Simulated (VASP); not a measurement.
# Zn4HO (P-43m) in VASP: single point with PBE

Aim: the single point of Zn4HO with PBE.

Everything below comes from runs of VASP 6.6.1. Logs are shortened: lines on timing, memory, paths and dates and some standing lists are left out, and cuts for length are marked.

## 1. The cell of the first run

It takes space group P-43m (No. 215, cubic). The conventional cell has a = 4.350 Å, b = 4.350 Å, c = 4.350 Å, α = 90.00°, β = 90.00°, γ = 90.00°. Zn (site symmetry 3m) has 1 H at 1.79 Å and 1 O at 1.98 Å within 2.4 Å. Within 2.4 Å of H (site symmetry -43m) lie 4 Zn at 1.79 Å. Within 2.6 Å of O (site symmetry -43m) lie 4 Zn at 1.98 Å.

## 2. Single point, PBE, collinear spin, ferromagnetic start

File INCAR:

```
PREC = Accurate
ENCUT = 520
EDIFF = 1E-6
ISMEAR = 0
SIGMA = 0.1
LREAL = False
LASPH = True
NELM = 150
ALGO = Normal
ISIF = 2
LWAVE = False
LCHARG = True
ISPIN = 2
MAGMOM = 0 0 0 0 0 1
LORBIT = 11
GGA = PE
LELF = True
LVHAR = True
NBANDS = 40
```

File KPOINTS:

```
regular mesh
0
Gamma
  4 4 4
```

File POSCAR:

```
Zn4HO
1.0
    4.3504706892      0.0000000000      0.0000000000
    0.0000000000      4.3504706892      0.0000000000
    0.0000000000      0.0000000000      4.3504706892
Zn H O
4 1 1
Direct
    0.2629290424      0.2629290424      0.2629290424
    0.7370709576      0.7370709576      0.2629290424
    0.7370709576      0.2629290424      0.7370709576
    0.2629290424      0.7370709576      0.7370709576
    0.5000000000      0.5000000000      0.5000000000
    0.0000000000      0.0000000000      0.0000000000
```

Potentials or basis: VASP PAW PBE potentials, release 64 (Zn, H, O).

On the command line:

```
$ cat potpaw_PBE.64/Zn/POTCAR potpaw_PBE.64/H/POTCAR potpaw_PBE.64/O/POTCAR > POTCAR
$ mpirun -np 1 vasp_std > vasp.out
```

OUTCAR:

```text
PREC = Accurate
   ENCUT = 520
   EDIFF = 1E-6
   ISMEAR = 0
   LREAL = False
   LASPH = True
   NELM = 150
   ISIF = 2
   ISPIN = 2
   LORBIT = 11
   GGA = PE

 ion  position               nearest neighbor table
   1  0.263  0.263  0.263-   5 1.79   6 1.98   4 2.92   2 2.92   3 2.92
   2  0.737  0.737  0.263-   5 1.79   6 1.98   4 2.92   1 2.92   3 2.92
   3  0.737  0.263  0.737-   5 1.79   6 1.98   4 2.92   1 2.92   2 2.92
   4  0.263  0.737  0.737-   5 1.79   6 1.98   3 2.92   1 2.92   2 2.92
   5  0.500  0.500  0.500-   1 1.79   2 1.79   3 1.79   4 1.79
   6  0.000  0.000  0.000-   1 1.98   2 1.98   3 1.98   4 1.98

  LATTYP: Found a simple cubic cell.
 ALAT       =     4.3504706892

  Lattice vectors:

 A1 = (   4.3504706892,   0.0000000000,   0.0000000000)
 A2 = (   0.0000000000,   4.3504706892,   0.0000000000)
 A3 = (   0.0000000000,   0.0000000000,   4.3504706892)

Analysis of symmetry for initial positions (statically):
=====================================================================
 Subroutine PRICEL returns:
 Original cell was already a primitive cell.

 Routine SETGRP: Setting up the symmetry group for a
 simple cubic supercell.

 Subroutine GETGRP returns: Found 24 space group operations
 (whereof 24 operations were pure point group operations)
 out of a pool of 48 trial point group operations.

The static configuration has the point symmetry T_d .

Analysis of symmetry for dynamics (positions and initial velocities):
=====================================================================
 Subroutine PRICEL returns:
 Original cell was already a primitive cell.

 Routine SETGRP: Setting up the symmetry group for a
 simple cubic supercell.

 Subroutine GETGRP returns: Found 24 space group operations
 (whereof 24 operations were pure point group operations)
 out of a pool of 48 trial point group operations.

The dynamic configuration has the point symmetry T_d .

Analysis of structural, dynamic, and magnetic symmetry:
=====================================================================
 Subroutine PRICEL returns:
 Original cell was already a primitive cell.

 Routine SETGRP: Setting up the symmetry group for a
 simple cubic supercell.

 Subroutine GETGRP returns: Found 24 space group operations
 (whereof 24 operations were pure point group operations)
 out of a pool of 48 trial point group operations.

The overall configuration has the point symmetry T_d .

 Subroutine INISYM returns: Found 24 space group operations
 (whereof 24 operations are pure point group operations),
 and found     1 'primitive' translations

----------------------------------------------------------------------------------------

                                     Primitive cell

  volume of cell :      82.3396

  direct lattice vectors                    reciprocal lattice vectors
     4.350470689  0.000000000  0.000000000     0.229860186  0.000000000  0.000000000
     0.000000000  4.350470689  0.000000000     0.000000000  0.229860186  0.000000000
     0.000000000  0.000000000  4.350470689     0.000000000  0.000000000  0.229860186

  length of vectors
     4.350470689  4.350470689  4.350470689     0.229860186  0.229860186  0.229860186

  position of ions in fractional coordinates (direct lattice)
     0.262929042  0.262929042  0.262929042
     0.737070958  0.737070958  0.262929042
     0.737070958  0.262929042  0.737070958
     0.262929042  0.737070958  0.737070958
     0.500000000  0.500000000  0.500000000
     0.000000000  0.000000000  0.000000000

  ion indices of the primitive-cell ions
   primitive index   ion index
                 1           1
                 2           2
                 3           3
                 4           4
                 5           5
                 6           6

----------------------------------------------------------------------------------------

 KPOINTS: regular mesh

[... 28 lines left out ...]
  0.500000  0.250000  0.000000     12.000000
  0.500000  0.500000  0.000000      3.000000
  0.250000  0.250000  0.250000      8.000000
  0.500000  0.250000  0.250000     12.000000
  0.500000  0.500000  0.250000      6.000000
  0.500000  0.500000  0.500000      1.000000
   k-points           NKPTS =     10   k-points in BZ     NKDIM =     10   number of bands    NBANDS=     40
   number of dos      NEDOS =    301   number of ions     NIONS =      6
   total plane-waves  NPLWV =  32768
   dimension x,y,z NGX =    32 NGY =   32 NGZ =   32
   dimension x,y,z NGXF=    64 NGYF=   64 NGZF=   64
   ions per type =               4   1   1
   NGX,Y,Z   is equivalent  to a cutoff of  12.23, 12.23, 12.23 a.u.
   NGXF,Y,Z  is equivalent  to a cutoff of  24.46, 24.46, 24.46 a.u.
 SYSTEM =  unknown system
   PREC   = accura    normal or accurate (medium, high low for compatibility)
   ISTART =      0    job   : 0-new  1-cont  2-samecut
   ICHARG =      2    charge: 1-file 2-atom 10-const
   ISPIN  =      2    spin polarized calculation?
   LNONCOLLINEAR =      F non collinear calculations
   LSORBIT =      F    spin-orbit coupling
   LASPH  =      T    aspherical Exc in radial PAW
   ENCUT  =  520.0 eV  38.22 Ry    6.18 a.u.   8.09  8.09  8.09*2*pi/ulx,y,z
   NELM   =    150;   NELMIN=  2; NELMDL= -5     # of ELM steps
   EDIFF  = 0.1E-05   stopping-criterion for ELM
   LREAL  =      F    real-space projection
   EDIFFG = 0.1E-04   stopping-criterion for IOM
   NSW    =      0    number of steps for IOM
   IBRION =     -1    ionic relax: 0-MD 1-quasi-New 2-CG
   NFREE  =      0    steps in history (QN), initial steepest desc. (CG)
   ISIF   =      2    stress and relaxation
   ISYM   =      2    0-nonsym 1-usesym 2-fastsym
   POTIM  = 0.5000    time-step for ionic-motion
   TEBEG  =    0.0;   TEEND  =   0.0 temperature during run
   PSTRESS=    0.0 pullay stress
   NELECT =      55.0000    total number of electrons
   NUPDOWN=      -1.0000    fix difference up-down
   EMIN   =  10.00;   EMAX   =-10.00  energy-range for DOS
   EFERMI =   0.00;   METHOD = LEGACY
   ISMEAR =     0;   SIGMA  =   0.10  broadening in eV -4-tet -1-fermi 0-gaus
   EFERMI_NEDOS =   21; number of points for ismear=-14 and -15
   IALGO  =     38    algorithm
   IMIX   =      4    mixing-type and parameters
     AMIX     =   0.40;   BMIX     =  1.00
     AMIX_MAG =   1.60;   BMIX_MAG =  1.00
  volume/ion in A,a.u.               =      13.72        92.61
  Fermi-wavevector in a.u.,A,eV,Ry     =   1.431065  2.704321 27.864026  2.047948
  Thomas-Fermi vector in A             =   2.550842
   LORBIT       =     11    0 simple, 1 ext, 2 COOP (PROOUT), +10 PAW based schemes
   GGA     = PE    functional components
   LHFCALC =     F    Hartree Fock is set to
   AEXX    =    0.0000 exact exchange contribution
   IVDW    =     0    specifies the selected vdW correction
   LEPSILON=     F    determine dielectric tensor
   LRPA    =     F    only Hartree local field effects (RPA)
 spin polarized calculation
 Gauss-broadening in eV      SIGMA  =   0.10
  energy-cutoff  :      520.00
  volume of cell :       82.34
 maximum number of plane-waves:      2272
   NGX = 17   NGY = 17   NGZ = 17

 number of electron      54.9999984 magnetization       0.0000091

 number of electron      54.9999984 magnetization      -0.0001299

 Free energy of the ion-electron system (eV)
  ---------------------------------------------------
  ext. energy  EPLUGINS =         0.00000000
  ---------------------------------------------------
  free energy    TOTEN  =       -13.11701448 eV

  energy without entropy =      -13.11200572  energy(sigma->0) =      -13.11451010

 E-fermi :   2.5744     XC(G=0): -10.6867

 val. band max:        2.5447600377   @ k =   0.5000   0.5000   0.2500
 cond. band min:       2.7613878494   @ k =   0.2500   0.0000   0.0000
 fundamental gap:      0.2166278116
 Fermi energy:         2.5744281407

 spin component 1

 k-point     1 :       0.0000    0.0000    0.0000
  band No.  band energies     occupation
      1     -17.1247      1.00000
      2      -7.2820      1.00000
      3      -5.8449      1.00000
      4      -5.8449      1.00000
      5      -5.8449      1.00000
      6      -5.5246      1.00000
[... 409 lines left out ...]
     38      14.0219      0.00000
     39      14.1011      0.00000
 Fermi energy:         2.5744281407

 spin component 2

 k-point     1 :       0.0000    0.0000    0.0000
  band No.  band energies     occupation
      1     -17.1248      1.00000
      2      -7.2820      1.00000
      3      -5.8449      1.00000
      4      -5.8449      1.00000
      5      -5.8449      1.00000
      6      -5.5246      1.00000
[... 409 lines left out ...]
     38      14.0218      0.00000
     39      14.1011      0.00000
 [bands above 39 left out]

------------------------ aborting loop because EDIFF is reached ----------------------------------------

  FORCE on cell =-STRESS in cart. coord.  units (eV):
  Direction    XX          YY          ZZ          XY          YZ          ZX
  --------------------------------------------------------------------------------------
  -------------------------------------------------------------------------------------
  Total        0.1070916      0.1070916      0.1070916      0.0000000      0.0000000      0.0000000
  in kB        2.0838062      2.0838062      2.0838062      0.0000000      0.0000000      0.0000000
  external PRESSURE =       2.0838062 kB  Pullay stress =       0.0000000 kB

 VOLUME and BASIS-vectors are now :
 -----------------------------------------------------------------------------
  energy-cutoff  :      520.00
  volume of cell :       82.34
      direct lattice vectors                 reciprocal lattice vectors
     4.350470689  0.000000000  0.000000000     0.229860186  0.000000000  0.000000000
     0.000000000  4.350470689  0.000000000     0.000000000  0.229860186  0.000000000
     0.000000000  0.000000000  4.350470689     0.000000000  0.000000000  0.229860186

 POSITION                                       TOTAL-FORCE (eV/Angst)
 -----------------------------------------------------------------------------------
      1.14387      1.14387      1.14387         0.028658      0.028658      0.028658
      3.20661      3.20661      1.14387        -0.028658     -0.028658      0.028658
      3.20661      1.14387      3.20661        -0.028658      0.028658     -0.028658
      1.14387      3.20661      3.20661         0.028658     -0.028658     -0.028658
      2.17524      2.17524      2.17524         0.000000     -0.000000      0.000000
      0.00000      0.00000      0.00000         0.000000     -0.000000      0.000000
 -----------------------------------------------------------------------------------
    total drift:                                0.000001      0.000001      0.000000

  FREE ENERGIE OF THE ION-ELECTRON SYSTEM (eV)
  ---------------------------------------------------
  free  energy   TOTEN  =       -13.1170144787 eV

  energy  without entropy=      -13.1120057205  energy(sigma->0) =      -13.11451010

 total charge

# of ion       s       p       d       tot
------------------------------------------
    1        0.562   0.380   9.764  10.707
    2        0.562   0.380   9.764  10.707
    3        0.562   0.380   9.764  10.707
    4        0.562   0.380   9.764  10.707
    5        0.508   0.030   0.000   0.538
    6        1.588   3.400   0.000   4.988
--------------------------------------------------
tot          4.345   4.951  39.057  48.353

 magnetization (x)

# of ion       s       p       d       tot
------------------------------------------
    1        0.000   0.000   0.000   0.000
    2        0.000   0.000   0.000   0.000
    3        0.000   0.000   0.000   0.000
    4        0.000   0.000   0.000   0.000
    5        0.000  -0.000   0.000   0.000
    6        0.000  -0.000   0.000  -0.000
--------------------------------------------------
tot          0.000  -0.000   0.000  -0.000
```

It took 47 s on 1 thread of AMD EPYC 7R13 (Zen 3), shared host; peak memory 0.19 GiB.

What came out:

* Free energy: -13.1170 eV
* Pressure: 0.2 GPa
* Largest force: 0.050 eV/Å
* Net moment: 0.00 μB per cell
* Valence electrons inside the program's atomic spheres: Zn 10.71; H 0.54; O 4.99

Forces in eV/Å, atoms in the order of the input:
```
Zn   0.029  0.029  0.029
Zn  -0.029 -0.029  0.029
Zn  -0.029  0.029 -0.029
Zn   0.029 -0.029 -0.029
H    0.000  0.000  0.000
O    0.000  0.000  0.000
```

Caveat: the k points lie up to 0.36 Å⁻¹ apart.
